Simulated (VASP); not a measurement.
# CdC2 (I4/mmm) in VASP: a series of runs, part 2 of 2

VASP 6.6.1. Earlier steps stand in the parts before.

## 3. Vibrations by perturbation theory, PBE

This run uses another cell than the first one, of 11.38 Å³/atom.

The input, INCAR:

```
SYSTEM = CdC2
ALGO     = Normal         ! electronic algorithm
EDIFF    = 1E-8           ! SCF threshold, eV
ENCUT    = 520            ! plane-wave cutoff, eV
GGA      = PE             ! functional
IBRION   = 8              ! ionic algorithm
ISIF     = 2              ! what is computed and relaxed
ISMEAR   = 0              ! smearing method
LASPH    = .True.         ! aspherical terms in the spheres
LCHARG   = .True.         ! write CHGCAR
LEPSILON = .True.         ! dielectric tensor by DFPT
LREAL    = .False.        ! projectors in reciprocal space
LWAVE    = .False.        ! write WAVECAR
NBANDS   = 17             ! bands
NELM     = 60             ! most SCF steps
NSW      = 1              ! ionic steps
PREC     = Accurate       ! precision mode
SIGMA    = 0.01           ! smearing width, eV
```

The input, KPOINTS:

```
k-points
0
Gamma
  8 8 8
  0 0 0
```

The input, POSCAR:

```
CdC2
1.0
   -1.7509232833      1.7509232833      2.7830522484
    1.7509232833     -1.7509232833      2.7830522484
    1.7509232833      1.7509232833     -2.7830522484
Cd C
1 2
Direct
    0.0000000000      0.0000000000      0.0000000000
    0.6119250992      0.6119250992      0.0000000000
    0.3880749008      0.3880749008      0.0000000000
```

Potentials or basis: VASP PAW PBE potentials, release 64 (Cd, C).

On the command line:

```
$ cat potpaw_PBE.64/Cd/POTCAR potpaw_PBE.64/C/POTCAR > POTCAR
$ mpirun -np 1 vasp_std > vasp.out
```

OUTCAR:

```text
SYSTEM = CdC2
   EDIFF = 1E-8
   ENCUT = 520
   GGA = PE
   IBRION = 8
   ISIF = 2
   ISMEAR = 0
   LASPH = .True.
   LEPSILON = .True.
   LREAL = .False.
   NELM = 60
   NSW = 1
   PREC = Accurate

 ion  position               nearest neighbor table
   1  0.000  0.000  0.000-   2 2.16   3 2.16   2 2.55   3 2.55   2 2.55   2 2.55   2 2.55   3 2.55
                             3 2.55   3 2.55
   2  0.612  0.612  0.000-   3 1.25   1 2.16   1 2.55   1 2.55   1 2.55   1 2.55
   3  0.388  0.388  0.000-   2 1.25   1 2.16   1 2.55   1 2.55   1 2.55   1 2.55

  LATTYP: Found a body centered tetragonal cell.
 ALAT       =     3.5018465666
 C/A-ratio  =     1.5894769776

  Lattice vectors:

 A1 = (  -1.7509232833,   1.7509232833,   2.7830522484)
 A2 = (   1.7509232833,  -1.7509232833,   2.7830522484)
 A3 = (   1.7509232833,   1.7509232833,  -2.7830522484)

Analysis of symmetry for initial positions (statically):
=====================================================================
 Subroutine PRICEL returns:
 Original cell was already a primitive cell.

 Routine SETGRP: Setting up the symmetry group for a
 body centered tetragonal supercell.

 Subroutine GETGRP returns: Found 16 space group operations
 (whereof 16 operations were pure point group operations)
 out of a pool of 16 trial point group operations.

The static configuration has the point symmetry D_4h.

[... 768 lines left out ...]
 ion    1
    1     2.62832    -0.00000     0.00000
    2     0.00000     2.62832    -0.00000
    3     0.00000    -0.00000     2.06798
 ion    2
    1    -1.31416     0.00000     0.00000
    2     0.00000    -1.31416     0.00000
    3     0.00000    -0.00000    -1.03399
 ion    3
    1    -1.31416     0.00000     0.00000
    2     0.00000    -1.31416     0.00000
    3     0.00000     0.00000    -1.03399

 INTERNAL STRAIN TENSOR FOR ION    3 for displacements in x,y,z  (eV/Angst):
          X           Y           Z          XY          YZ          ZX
  --------------------------------------------------------------------------------
  x     0.00000     0.00000     0.00000     0.00000     0.00000    -1.47207
  y     0.00000     0.00000     0.00000     0.00000    -2.27451     0.00000
  z    -1.34944    -1.34944    77.37431     0.00000     0.00000     0.00000

 SECOND DERIVATIVES (NOT SYMMETRIZED)
 ------------------------------------
               1X          1Y          1Z          2X          2Y          2Z          3X          3Y          3Z
  1X    -1.307546    0.000000    0.000000    0.653773    0.000000    0.000000    0.653773    0.000000    0.000000
  1Y     0.000000   -1.307546    0.000000    0.000000    0.653773    0.000000    0.000000    0.653773    0.000000
  1Z     0.000000    0.000000  -15.056748    0.000000    0.000000    7.528374   -0.000000   -0.000000    7.528374
  2X     0.635000    0.000000    0.000000   -3.231441    0.000000    0.000000    2.596441    0.000000    0.000000
  2Y     0.000000    0.635000    0.000000    0.000000   -3.231441   -0.000000    0.000000    2.596441   -0.000000
  2Z     0.000000   -0.000000    7.512160    0.000000    0.000000  -90.540676    0.000000    0.000000   83.028516
  3X     0.635000    0.000000    0.000000    2.596441    0.000000    0.000000   -3.231441    0.000000    0.000000
  3Y     0.000000    0.635000    0.000000    0.000000    2.596441   -0.000000    0.000000   -3.231441   -0.000000
  3Z     0.000000   -0.000000    7.512160    0.000000    0.000000   83.028516    0.000000    0.000000  -90.540676

 Eigenvectors and eigenvalues of the dynamical matrix
 ----------------------------------------------------

   1 f  =   59.428869 THz   373.402594 2PiTHz 1982.333680 cm-1   245.777942 meV
             X         Y         Z           dx          dy          dz
      0.000000  0.000000  0.000000     0.000000   -0.000000    0.000000
      0.000000  0.000000  3.406039     0.000000   -0.000000   -0.707107
      0.000000  0.000000  2.160065    -0.000000    0.000000    0.707107
[... 43 lines left out ...]
   9 f/i=    0.022237 THz     0.139721 2PiTHz    0.741756 cm-1     0.091966 meV
             X         Y         Z           dx          dy          dz
      0.000000  0.000000  0.000000    -0.781159    0.457638    0.000000
      0.000000  0.000000  3.406039    -0.259108    0.151797    0.000000
      0.000000  0.000000  2.160065    -0.259108    0.151797    0.000000

--------------------------------------------------------------------------------------------------------

 MACROSCOPIC STATIC DIELECTRIC TENSOR IONIC CONTRIBUTION
 ------------------------------------------------------
          28.280357     0.000000    -0.000000
           0.000000    28.280357     0.000000
          -0.000000     0.000000     1.507029
 ------------------------------------------------------

 ELASTIC MODULI CONTR FROM IONIC RELAXATION (kBar)
 Direction    XX          YY          ZZ          XY          YZ          ZX
 --------------------------------------------------------------------------------
 XX          -0.9851     -0.9851     56.4810      0.0000     -0.0000     -0.0000
 YY          -0.9851     -0.9851     56.4810      0.0000     -0.0000     -0.0000
 ZZ          56.4810     56.4810  -3238.5154      0.0000      0.0000      0.0000
 XY           0.0000      0.0000      0.0000      0.0000      0.0000      0.0000
 YZ          -0.0000     -0.0000      0.0000      0.0000    -83.3472      0.0000
 ZX          -0.0000     -0.0000      0.0000      0.0000      0.0000    -34.9115
 --------------------------------------------------------------------------------

 PIEZOELECTRIC TENSOR IONIC CONTR  for field in x, y, z        (C/m^2)
          XX          YY          ZZ          XY          YZ          ZX
  --------------------------------------------------------------------------------
  x     0.00000     0.00000    -0.00000     0.00000    -0.00000    -0.00000
  y     0.00000     0.00000    -0.00000     0.00000    -0.00000    -0.00000
  z     0.00000     0.00000    -0.00000     0.00000     0.00000    -0.00000
```

stdout:

```text
POSCAR found type information on POSCAR CdC
 POSCAR found :  2 types and       3 ions
 scaLAPACK will be used
 LDA part: xc-table for (Slater+PW92), standard interpolation
 POSCAR, INCAR and KPOINTS ok, starting setup
 FFT: planning ... GRIDC
 FFT: planning ... GRID_SOFT
 FFT: planning ... GRID
 WAVECAR not read
[... 32 lines left out ...]
 first order change of Fermi-energy  -0.10858E-03
 force on displaced ion       1 direction 3 :  -0.000  -0.000 -15.057
 Born effective charge ion    1 direction 3 :   0.000   0.000   2.068
 Linear response progress:
 first order change of Fermi-energy  -0.33748E-01
 force on displaced ion       2 direction 1 :  -3.231   0.000  -0.003
 Born effective charge ion    2 direction 1 :  -1.315   0.000   0.001
 Linear response progress:
 first order change of Fermi-energy   0.84793E+01
 force on displaced ion       2 direction 3 :  -0.000  -0.000 -90.541
 Born effective charge ion    2 direction 3 :   0.000   0.000  -1.032
 Born effective charges drift removed
 Linear response finished
```

Run time: 5 min. Hardware: 1 thread of Intel Xeon 6975P-C (Granite Rapids), shared host; peak memory 0.33 GiB.

What came out:

| Item | Value |
| --- | --- |
| Electronic dielectric tensor (diagonal) | 5.71, 5.71, 7.05 |
| Born charges (mean of the diagonal) | Cd +2.44; C -1.22 e |
| Highest phonon frequency at Γ | 1982 cm⁻¹ |

Phonon frequencies in cm⁻¹ (negative: imaginary):
| q point | frequencies |
| --- | --- |
| (0.000, 0.000, 0.000) | -1 -1 0 132 132 363 363 454 1982 |

Electronic dielectric tensor:
```
5.71 0.00 0.00
0.00 5.71 0.00
0.00 0.00 7.05
```

Born effective charge tensors (e):
atom 1, Cd
```
2.63 0.00 0.00
0.00 2.63 0.00
0.00 0.00 2.07
```
atom 2, C
```
-1.31  0.00  0.00
 0.00 -1.31  0.00
 0.00  0.00 -1.03
```
atom 3, C
```
-1.31  0.00  0.00
 0.00 -1.31  0.00
 0.00  0.00 -1.03
```

Caveat: the cell stands under pressure or tension, which shifts response properties.

## 4. Vibrations by perturbation theory, PBE

This run uses another cell than the first one, of 12.19 Å³/atom.

The input, INCAR:

```
SYSTEM = CdC2
ALGO = Normal ; EDIFF = 1E-8
ENCUT = 520 ; GGA = PE
IBRION = 8 ; ISIF = 2
ISMEAR = 0 ; LASPH = .True.
LCHARG = .False. ; LEPSILON = .True.
LREAL = .False. ; LWAVE = .False.
NBANDS = 17 ; NELM = 80
NSW = 1 ; PREC = Accurate
SIGMA = 0.01
```

KPOINTS is that of step 3.

The input, POSCAR:

```
CdC2
1.0
   -1.8149289669      1.8149289669      2.7749194662
    1.8149289669     -1.8149289669      2.7749194662
    1.8149289669      1.8149289669     -2.7749194662
Cd C
1 2
Direct
    0.0000000000      0.0000000000      0.0000000000
    0.6122666075      0.6122666075      0.0000000000
    0.3877333925      0.3877333925      0.0000000000
```

Potentials or basis: VASP PAW PBE potentials, release 64 (Cd, C).

On the command line:

```
$ cat potpaw_PBE.64/Cd/POTCAR potpaw_PBE.64/C/POTCAR > POTCAR
$ mpirun -np 1 vasp_std > vasp.out
```

OUTCAR:

```text
SYSTEM = CdC2
   EDIFF = 1E-8
   ENCUT = 520
   GGA = PE
   IBRION = 8
   ISIF = 2
   ISMEAR = 0
   LASPH = .True.
   LEPSILON = .True.
   LREAL = .False.
   NELM = 80
   NSW = 1
   PREC = Accurate

 ion  position               nearest neighbor table
   1  0.000  0.000  0.000-   2 2.15   3 2.15   2 2.64   3 2.64   2 2.64   2 2.64   2 2.64   3 2.64
                             3 2.64   3 2.64
   2  0.612  0.612  0.000-   3 1.25   1 2.15   1 2.64   1 2.64   1 2.64   1 2.64
   3  0.388  0.388  0.000-   2 1.25   1 2.15   1 2.64   1 2.64   1 2.64   1 2.64

  LATTYP: Found a body centered tetragonal cell.
 ALAT       =     3.6298579338
 C/A-ratio  =     1.5289410863

  Lattice vectors:

 A1 = (  -1.8149289669,   1.8149289669,   2.7749194662)
 A2 = (   1.8149289669,  -1.8149289669,   2.7749194662)
 A3 = (   1.8149289669,   1.8149289669,  -2.7749194662)

Analysis of symmetry for initial positions (statically):
=====================================================================
 Subroutine PRICEL returns:
 Original cell was already a primitive cell.

 Routine SETGRP: Setting up the symmetry group for a
 body centered tetragonal supercell.

 Subroutine GETGRP returns: Found 16 space group operations
 (whereof 16 operations were pure point group operations)
 out of a pool of 16 trial point group operations.

The static configuration has the point symmetry D_4h.

[... 768 lines left out ...]
 ion    1
    1     2.66821     0.00000     0.00000
    2     0.00000     2.66821     0.00000
    3     0.00000    -0.00000     1.99569
 ion    2
    1    -1.33411     0.00000     0.00000
    2    -0.00000    -1.33411     0.00000
    3    -0.00000     0.00000    -0.99785
 ion    3
    1    -1.33411     0.00000     0.00000
    2    -0.00000    -1.33411     0.00000
    3     0.00000     0.00000    -0.99785

 INTERNAL STRAIN TENSOR FOR ION    3 for displacements in x,y,z  (eV/Angst):
          X           Y           Z          XY          YZ          ZX
  --------------------------------------------------------------------------------
  x     0.00000     0.00000     0.00000     0.00000     0.00000    -1.57282
  y     0.00000     0.00000     0.00000     0.00000    -2.31428     0.00000
  z    -1.22341    -1.22341    77.43511     0.00000     0.00000     0.00000

 SECOND DERIVATIVES (NOT SYMMETRIZED)
 ------------------------------------
               1X          1Y          1Z          2X          2Y          2Z          3X          3Y          3Z
  1X    -0.000823    0.000000    0.000000    0.000411    0.000000    0.000000    0.000411    0.000000    0.000000
  1Y     0.000000   -0.000823    0.000000    0.000000    0.000411    0.000000    0.000000    0.000411    0.000000
  1Z     0.000000   -0.000000  -16.373249    0.000000    0.000000    8.186624    0.000000    0.000000    8.186624
  2X     0.005781    0.000000    0.000000   -2.719517    0.000000    0.000000    2.713736    0.000000    0.000000
  2Y     0.000000    0.005781    0.000000    0.000000   -2.719517    0.000000    0.000000    2.713736    0.000000
  2Z     0.000000    0.000000    8.196680    0.000000    0.000000  -91.360539    0.000000    0.000000   83.163859
  3X     0.005781    0.000000    0.000000    2.713736    0.000000    0.000000   -2.719517    0.000000    0.000000
  3Y     0.000000    0.005781    0.000000    0.000000    2.713736    0.000000    0.000000   -2.719517    0.000000
  3Z     0.000000    0.000000    8.196680    0.000000    0.000000   83.163859    0.000000    0.000000  -91.360539

 Eigenvectors and eigenvalues of the dynamical matrix
 ----------------------------------------------------

   1 f  =   59.592172 THz   374.428662 2PiTHz 1987.780906 cm-1   246.453311 meV
             X         Y         Z           dx          dy          dz
      0.000000  0.000000  0.000000    -0.000000   -0.000000   -0.000000
      0.000000  0.000000  3.397981    -0.000000   -0.000000   -0.707107
      0.000000  0.000000  2.151858     0.000000    0.000000    0.707107
[... 43 lines left out ...]
   9 f/i=    0.071563 THz     0.449645 2PiTHz    2.387090 cm-1     0.295961 meV
             X         Y         Z           dx          dy          dz
      0.000000  0.000000  0.000000     0.123811    0.965080    0.000000
      0.000000  0.000000  3.397981     0.020771    0.161908    0.000000
      0.000000  0.000000  2.151858     0.020771    0.161908    0.000000

--------------------------------------------------------------------------------------------------------

 MACROSCOPIC STATIC DIELECTRIC TENSOR IONIC CONTRIBUTION
 ------------------------------------------------------
        5251.582709     0.000000    -0.000000
           0.000000  5251.582709     0.000000
          -0.000000     0.000000     1.203402
 ------------------------------------------------------

 ELASTIC MODULI CONTR FROM IONIC RELAXATION (kBar)
 Direction    XX          YY          ZZ          XY          YZ          ZX
 --------------------------------------------------------------------------------
 XX          -0.7516     -0.7516     47.5734      0.0000     -0.0000     -0.0000
 YY          -0.7516     -0.7516     47.5734      0.0000     -0.0000     -0.0000
 ZZ          47.5734     47.5734  -3011.1376      0.0000      0.0000      0.0000
 XY           0.0000      0.0000      0.0000      0.0000      0.0000      0.0000
 YZ          -0.0000     -0.0000      0.0000      0.0000    -86.3941     -0.0000
 ZX          -0.0000     -0.0000      0.0000      0.0000      0.0000    -39.9032
 --------------------------------------------------------------------------------

 PIEZOELECTRIC TENSOR IONIC CONTR  for field in x, y, z        (C/m^2)
          XX          YY          ZZ          XY          YZ          ZX
  --------------------------------------------------------------------------------
  x     0.00000     0.00000    -0.00000     0.00000     0.00000     0.00000
  y     0.00000     0.00000    -0.00000     0.00000    -0.00000     0.00000
  z     0.00000     0.00000    -0.00000     0.00000     0.00000    -0.00000
```

Wall time 5.2 min (1 thread of Intel Xeon 6975P-C (Granite Rapids), shared host); peak memory 0.34 GiB.

Results:

- Electronic dielectric tensor (diagonal): 5.39, 5.39, 6.66
- Born charges (mean of the diagonal): Cd +2.44; C -1.22 e
- Highest phonon frequency at Γ: 1988 cm⁻¹

Phonon frequencies in cm⁻¹ (negative: imaginary):
| q point | frequencies |
| --- | --- |
| (0.000, 0.000, 0.000) | -2 -2 0 12 12 351 351 475 1988 |

Electronic dielectric tensor:
```
5.39 0.00 0.00
0.00 5.39 0.00
0.00 0.00 6.66
```

Born effective charge tensors (e):
atom 1, Cd
```
2.67 0.00 0.00
0.00 2.67 0.00
0.00 0.00 2.00
```
atom 2, C
```
-1.33  0.00  0.00
 0.00 -1.33  0.00
 0.00  0.00 -1.00
```
atom 3, C
```
-1.33  0.00  0.00
 0.00 -1.33  0.00
 0.00  0.00 -1.00
```

Caveat: the cell stands under pressure or tension, which shifts response properties.
